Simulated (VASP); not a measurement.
Input of a VASP 6.6.1 run:

INCAR

```
SYSTEM = TaN
ALGO = Normal
EDIFF = 1E-6
ENCUT = 600
GGA = PE
GGA_COMPAT = .False.
ISIF = 2
ISMEAR = 0
LASPH = .True.
LCHARG = .False.
LREAL = .False.
LWAVE = .False.
NBANDS = 15
NELM = 120
PREC = Accurate
SIGMA = 0.1
```

The input KPOINTS:

```
k-points
0
Gamma
  8 8 8
  0 0 0
```

POSCAR

```
TaN
1.0
    0.0000000000      2.2088091551      2.2088091551
    2.2088091551      0.0000000000      2.2088091551
    2.2088091551      2.2088091551      0.0000000000
Ta N
1 1
Direct
    0.5000000000      0.5000000000      0.5000000000
    0.0000000000      0.0000000000      0.0000000000
```

Potentials or basis: VASP PAW PBE potentials, release 64 (Ta_pv, N).

Command:

```bash
$ cat potpaw_PBE.64/Ta_pv/POTCAR potpaw_PBE.64/N/POTCAR > POTCAR
$ mpirun -np 1 vasp_std > vasp.out
```

(1) Predict the band gap on the k mesh.

(2) Estimate the pressure.

Answers

(1) zero (bands 8 and 9 overlap by 3.93 eV).

(2) 0.7 GPa.

Caveat: spin-orbit coupling is left out, which moves the levels of the heavy elements.

Timing: the PBE single point behind this (2 atoms in its input) took 7.4 s of wall time on one MPI rank of Intel Xeon 8481C. The host was shared with other jobs.
